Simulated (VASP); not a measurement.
# CsHS (I4/m) in VASP: single point with PBE+D3(BJ)

Aim: the single point of CsHS with PBE+D3(BJ).

All numbers are computed with VASP 6.6.1; they aren't measurements. Logs are shortened: lines on timing, memory, paths and dates and some standing lists are left out, and cuts for length are marked.

## 1. The cell of the first run

The structure is tetragonal, space group I4/m (No. 87). The conventional cell has a = 8.186 Å, b = 8.186 Å, c = 9.143 Å, α = 90.00°, β = 90.00°, γ = 90.00°. Cs (site symmetry -4) has 4 H at 3.20 Å and 8 S at 3.64 to 3.74 Å and 4 Cs at 4.10 Å within 4.2 Å. Cs (site symmetry 4) has 4 H at 3.22 Å and 8 S at 3.64 to 3.75 Å and 5 Cs at 4.10 to 4.19 Å within 4.2 Å. H (site symmetry m) has 1 S at 1.37 Å within 1.8 Å. S (site symmetry m) has 1 H at 1.37 Å within 1.8 Å.

## 2. Single point, PBE+D3(BJ)

File INCAR:

```
PREC = Accurate
ENCUT = 520
EDIFF = 1E-6
ISMEAR = 0
SIGMA = 0.02
LREAL = F
LASPH = T
NELM = 80
ALGO = Normal
ISIF = 2
LWAVE = F
LCHARG = F
GGA = PE
IVDW = 12
NBANDS = 44
```

File KPOINTS:

```
regular mesh
0
Gamma
  4 4 4
```

File POSCAR:

```
CsHS
1.0
   -4.0931477503      4.0931477503      4.5714905732
    4.0931477503     -4.0931477503      4.5714905732
    4.0931477503      4.0931477503     -4.5714905732
Cs H S
4 4 4
Direct
    0.2500000000      0.7500000000      0.5000000000
    0.2709978751      0.2709978751      0.0000000000
    0.7290021249      0.7290021249      0.0000000000
    0.7500000000      0.2500000000      0.5000000000
    0.0808966114      0.2380486301      0.3189452415
    0.2380486301      0.9191033886      0.1571520186
    0.7619513699      0.0808966114      0.8428479814
    0.9191033886      0.7619513699      0.6810547585
    0.2371477627      0.7520308432      0.9891786059
    0.2479691568      0.2371477627      0.4851169196
    0.7520308432      0.7628522373      0.5148830804
    0.7628522373      0.2479691568      0.0108213941
```

Potentials or basis: VASP PAW PBE potentials, release 64 (Cs_sv, H, S).

Started as:

```console
$ cat potpaw_PBE.64/Cs_sv/POTCAR potpaw_PBE.64/H/POTCAR potpaw_PBE.64/S/POTCAR > POTCAR
$ mpirun -np 1 vasp_std > vasp.out
```

OUTCAR:

```text
PREC = Accurate
   ENCUT = 520
   EDIFF = 1E-6
   ISMEAR = 0
   LREAL = F
   LASPH = T
   NELM = 80
   ISIF = 2
   GGA = PE
   IVDW = 12
 IVDW          = 12

 ion  position               nearest neighbor table
   1  0.250  0.750  0.500-
   2  0.271  0.271  0.000-
   3  0.729  0.729  0.000-
   4  0.750  0.250  0.500-
   5  0.081  0.238  0.319-  10 1.37
   6  0.238  0.919  0.157-   9 1.37
   7  0.762  0.081  0.843-  12 1.37
   8  0.919  0.762  0.681-  11 1.37
   9  0.237  0.752  0.989-   6 1.37
  10  0.248  0.237  0.485-   5 1.37
  11  0.752  0.763  0.515-   8 1.37
  12  0.763  0.248  0.011-   7 1.37

  LATTYP: Found a body centered tetragonal cell.
 ALAT       =     8.1862955006
 C/A-ratio  =     1.1168642942

  Lattice vectors:

 A1 = (  -4.0931477503,   4.0931477503,   4.5714905732)
 A2 = (   4.0931477503,  -4.0931477503,   4.5714905732)
 A3 = (   4.0931477503,   4.0931477503,  -4.5714905732)

Analysis of symmetry for initial positions (statically):
=====================================================================
 Subroutine PRICEL returns:
 Original cell was already a primitive cell.

 Routine SETGRP: Setting up the symmetry group for a
 body centered tetragonal supercell.

 Subroutine GETGRP returns: Found  8 space group operations
 (whereof  8 operations were pure point group operations)
 out of a pool of 16 trial point group operations.

The static configuration has the point symmetry C_4h.

Analysis of symmetry for dynamics (positions and initial velocities):
=====================================================================
 Subroutine PRICEL returns:
 Original cell was already a primitive cell.

 Routine SETGRP: Setting up the symmetry group for a
 body centered tetragonal supercell.

 Subroutine GETGRP returns: Found  8 space group operations
 (whereof  8 operations were pure point group operations)
 out of a pool of 16 trial point group operations.

The dynamic configuration has the point symmetry C_4h.

 Subroutine INISYM returns: Found  8 space group operations
 (whereof  8 operations are pure point group operations),
 and found     1 'primitive' translations

----------------------------------------------------------------------------------------

                                     Primitive cell

  volume of cell :     306.3604

  direct lattice vectors                    reciprocal lattice vectors
    -4.093147750  4.093147750  4.571490573     0.000000000  0.122155375  0.109373517
     4.093147750 -4.093147750  4.571490573     0.122155375  0.000000000  0.109373517
     4.093147750  4.093147750 -4.571490573     0.122155375  0.122155375  0.000000000

  length of vectors
     7.376058776  7.376058776  7.376058776     0.163964941  0.163964941  0.172753789

  position of ions in fractional coordinates (direct lattice)
     0.250000000  0.750000000  0.500000000
     0.270997875  0.270997875  0.000000000
     0.729002125  0.729002125  0.000000000
     0.750000000  0.250000000  0.500000000
     0.080896611  0.238048630  0.318945242
     0.238048630  0.919103389  0.157152019
     0.761951370  0.080896611  0.842847981
     0.919103389  0.761951370  0.681054758
     0.237147763  0.752030843  0.989178606
     0.247969157  0.237147763  0.485116920
     0.752030843  0.762852237  0.514883080
     0.762852237  0.247969157  0.010821394

  ion indices of the primitive-cell ions
   primitive index   ion index
                 1           1
                 2           2
                 3           3
                 4           4
                 5           5
                 6           6
                 7           7
                 8           8
                 9           9
                10          10
                11          11
                12          12

----------------------------------------------------------------------------------------

 KPOINTS: regular mesh

Automatic generation of k-mesh.
 Grid dimensions read from file:
 generate k-points for:    4    4    4

 Generating k-lattice:

  Cartesian coordinates                     Fractional coordinates (reciprocal lattice)
     0.000000000  0.030538844  0.027343379     0.250000000  0.000000000 -0.000000000
     0.030538844  0.000000000  0.027343379     0.000000000  0.250000000 -0.000000000
     0.030538844  0.030538844  0.000000000     0.000000000  0.000000000  0.250000000

  Length of vectors
     0.040991235  0.040991235  0.043188447

  Shift w.r.t. Gamma in fractional coordinates (k-lattice)
     0.000000000  0.000000000  0.000000000

 Subroutine IBZKPT returns following result:
 ===========================================

 Found     14 irreducible k-points:

 Following reciprocal coordinates:
            Coordinates               Weight
  0.000000  0.000000  0.000000      1.000000
  0.250000  0.000000 -0.000000      8.000000
  0.500000  0.000000 -0.000000      4.000000
  0.250000  0.250000 -0.000000      8.000000
  0.500000  0.250000 -0.000000      8.000000
 -0.250000  0.500000 -0.000000      8.000000
 -0.250000  0.250000  0.000000      4.000000
  0.500000  0.500000 -0.000000      2.000000
  0.250000  0.250000  0.250000      2.000000
 -0.250000  0.250000  0.250000      4.000000
  0.500000  0.500000  0.250000      4.000000
 -0.250000  0.500000  0.250000      8.000000
 -0.250000 -0.250000  0.250000      2.000000
  0.500000  0.500000  0.500000      1.000000
   k-points           NKPTS =     14   k-points in BZ     NKDIM =     14   number of bands    NBANDS=     44
   number of dos      NEDOS =    301   number of ions     NIONS =     12
   total plane-waves  NPLWV = 175616
   dimension x,y,z NGX =    56 NGY =   56 NGZ =   56
   dimension x,y,z NGXF=   112 NGYF=  112 NGZF=  112
   ions per type =               4   4   4
   NGX,Y,Z   is equivalent  to a cutoff of  12.62, 12.62, 12.62 a.u.
   NGXF,Y,Z  is equivalent  to a cutoff of  25.24, 25.24, 25.24 a.u.
 SYSTEM =  unknown system
   PREC   = accura    normal or accurate (medium, high low for compatibility)
   ISTART =      0    job   : 0-new  1-cont  2-samecut
   ICHARG =      2    charge: 1-file 2-atom 10-const
   ISPIN  =      1    spin polarized calculation?
   LNONCOLLINEAR =      F non collinear calculations
   LSORBIT =      F    spin-orbit coupling
   LASPH  =      T    aspherical Exc in radial PAW
   ENCUT  =  520.0 eV  38.22 Ry    6.18 a.u.  13.71 13.71 13.71*2*pi/ulx,y,z
   NELM   =     80;   NELMIN=  2; NELMDL= -5     # of ELM steps
   EDIFF  = 0.1E-05   stopping-criterion for ELM
   LREAL  =      F    real-space projection
   EDIFFG = 0.1E-04   stopping-criterion for IOM
   NSW    =      0    number of steps for IOM
   IBRION =     -1    ionic relax: 0-MD 1-quasi-New 2-CG
   NFREE  =      0    steps in history (QN), initial steepest desc. (CG)
   ISIF   =      2    stress and relaxation
   ISYM   =      2    0-nonsym 1-usesym 2-fastsym
   POTIM  = 0.5000    time-step for ionic-motion
   TEBEG  =    0.0;   TEEND  =   0.0 temperature during run
   PSTRESS=    0.0 pullay stress
   NELECT =      64.0000    total number of electrons
   NUPDOWN=      -1.0000    fix difference up-down
   EMIN   =  10.00;   EMAX   =-10.00  energy-range for DOS
   EFERMI =   0.00;   METHOD = LEGACY
   ISMEAR =     0;   SIGMA  =   0.02  broadening in eV -4-tet -1-fermi 0-gaus
   EFERMI_NEDOS =   21; number of points for ismear=-14 and -15
   IALGO  =     38    algorithm
   IMIX   =      4    mixing-type and parameters
     AMIX     =   0.40;   BMIX     =  1.00
     AMIX_MAG =   1.60;   BMIX_MAG =  1.00
  volume/ion in A,a.u.               =      25.53       172.29
  Fermi-wavevector in a.u.,A,eV,Ry     =   0.971383  1.835648 12.838258  0.943585
  Thomas-Fermi vector in A             =   2.101596
   LORBIT       =      0    0 simple, 1 ext, 2 COOP (PROOUT), +10 PAW based schemes
   GGA     = PE    functional components
   LHFCALC =     F    Hartree Fock is set to
   AEXX    =    0.0000 exact exchange contribution
   IVDW    =    12    specifies the selected vdW correction
   LEPSILON=     F    determine dielectric tensor
   LRPA    =     F    only Hartree local field effects (RPA)
 non-spin polarized calculation
 Gauss-broadening in eV      SIGMA  =   0.02
  energy-cutoff  :      520.00
  volume of cell :      306.36
 maximum number of plane-waves:      8273
 NGX is ok and might be reduce to    56
   NGX = 27   NGY = 27   NGZ = 27

 number of electron      64.0000000 magnetization

 Free energy of the ion-electron system (eV)
  ---------------------------------------------------
  ext. energy  EPLUGINS =         0.00000000
  ---------------------------------------------------
  free energy    TOTEN  =       -42.81211430 eV

  energy without entropy =      -42.81211430  energy(sigma->0) =      -42.81211430

 E-fermi :   0.9369     XC(G=0):  -8.2229

 val. band max:        0.8162385137   @ k =   0.0000   0.0000   0.0000
 cond. band min:       4.2825363458   @ k =   0.0000   0.0000   0.0000
 fundamental gap:      3.4662978321
 Fermi energy:         0.9369178670

 k-point     1 :       0.0000    0.0000    0.0000
  band No.  band energies     occupation
      1     -19.8275      2.00000
      2     -19.7236      2.00000
      3     -19.7087      2.00000
      4     -19.6701      2.00000
      5     -10.7634      2.00000
      6     -10.5120      2.00000
[... 36 lines left out ...]
     43       6.4693      0.00000
     44       7.4590      0.00000

 k-point     2 :       0.2500    0.0000   -0.0000
  band No.  band energies     occupation
      1     -19.8114      2.00000
      2     -19.7345      2.00000
      3     -19.7074      2.00000
      4     -19.6765      2.00000
      5     -10.7835      2.00000
      6     -10.5622      2.00000
[... 556 lines left out ...]
 k-point    14 :       0.5000    0.5000    0.5000
  band No.  band energies     occupation
      1     -19.7916      2.00000
      2     -19.7582      2.00000
      3     -19.7321      2.00000
      4     -19.6444      2.00000
      5     -10.8962      2.00000
      6     -10.6548      2.00000
[... 36 lines left out ...]
     43       7.8044      0.00000
     44       7.8492      0.00000

------------------------ aborting loop because EDIFF is reached ----------------------------------------

 Edisp (eV)   -2.05008

 E8    (eV) :    -0.9828

  FORCE on cell =-STRESS in cart. coord.  units (eV):
  Direction    XX          YY          ZZ          XY          YZ          ZX
  --------------------------------------------------------------------------------------
  -------------------------------------------------------------------------------------
  Total      -0.15122    -0.15122    -0.01740    -0.00000     0.00000     0.00000
  in kB      -0.79081    -0.79081    -0.09100    -0.00000     0.00000     0.00000
  external pressure =       -0.56 kB  Pullay stress =        0.00 kB

 VOLUME and BASIS-vectors are now :
 -----------------------------------------------------------------------------
  energy-cutoff  :      520.00
  volume of cell :      306.36
      direct lattice vectors                 reciprocal lattice vectors
    -4.093147750  4.093147750  4.571490573     0.000000000  0.122155375  0.109373517
     4.093147750 -4.093147750  4.571490573     0.122155375  0.000000000  0.109373517
     4.093147750  4.093147750 -4.571490573     0.122155375  0.122155375  0.000000000

 POSITION                                       TOTAL-FORCE (eV/Angst)
 -----------------------------------------------------------------------------------
      4.09315      0.00000      2.28575        -0.000000      0.000000      0.000000
      0.00000      0.00000      2.47773        -0.000000      0.000000     -0.002126
      0.00000      0.00000      6.66525        -0.000000      0.000000      0.002126
      0.00000      4.09315      2.28575        -0.000000      0.000000      0.000000
      1.94874      0.66224      0.00000        -0.002993      0.077096      0.000000
      3.43090     -2.14441      4.57149        -0.077096     -0.002993     -0.000000
      0.66224      6.23756     -0.00000         0.077096      0.002993      0.000000
      2.14441      3.43090      4.57149         0.002993     -0.077096     -0.000000
      6.15635      1.94136      0.00000         0.073944      0.008712     -0.000000
      1.94136      2.02995     -0.00000         0.008712     -0.073944     -0.000000
      2.15179      2.06320      4.57149        -0.008712      0.073944      0.000000
     -2.06320      2.15179      4.57149        -0.073944     -0.008712      0.000000
 -----------------------------------------------------------------------------------
    total drift:                               -0.000000     -0.000000     -0.000000

  FREE ENERGIE OF THE ION-ELECTRON SYSTEM (eV)
  ---------------------------------------------------
  free  energy   TOTEN  =       -44.8621908702 eV

  energy  without entropy=      -44.8621908702  energy(sigma->0) =      -44.86219087
```

Wall time 3.8 min (1 thread of AMD EPYC 7R43 (Zen 3), shared host); peak memory 0.46 GiB.

What came out:

```
Free energy                : -44.8622 eV
Pressure                   : -0.1 GPa
Largest force              : 0.077 eV/Å
Band gap on the k mesh     : 3.47 eV, direct
Dispersion energy per atom : -0.171 eV
```

Forces on the atoms (eV/Å):
```
Cs   0.000  0.000  0.000
Cs   0.000  0.000 -0.002
Cs   0.000  0.000  0.002
Cs   0.000  0.000  0.000
H   -0.003  0.077  0.000
H   -0.077 -0.003  0.000
H    0.077  0.003  0.000
H    0.003 -0.077  0.000
S    0.074  0.009  0.000
S    0.009 -0.074  0.000
S   -0.009  0.074  0.000
S   -0.074 -0.009  0.000
```

Levels at points of the mesh, in eV from the valence-band top:
| k point | band 28 | band 29 | band 30 | band 31 | band 32 | band 33 | band 34 | band 35 | band 36 | band 37 |
| --- | --- | --- | --- | --- | --- | --- | --- | --- | --- | --- |
| (0.00, 0.00, 0.00) | -0.15 | -0.14 | -0.14 | -0.09 | 0.00 | 3.47 | 3.67 | 3.81 | 4.17 | 4.17 |
| (0.50, 0.00, 0.00) | -0.44 | -0.33 | -0.30 | -0.29 | -0.26 | 4.40 | 4.42 | 4.86 | 4.92 | 5.40 |
| (0.50, 0.50, 0.00) | -0.55 | -0.53 | -0.48 | -0.22 | -0.22 | 4.89 | 4.99 | 5.32 | 5.35 | 5.61 |
| (0.50, 0.50, 0.50) | -0.51 | -0.49 | -0.48 | -0.41 | -0.41 | 4.59 | 4.85 | 4.99 | 5.12 | 5.20 |

Caveat: spin-orbit coupling is left out, which moves the levels of the heavy elements. A k mesh can miss the band edges.
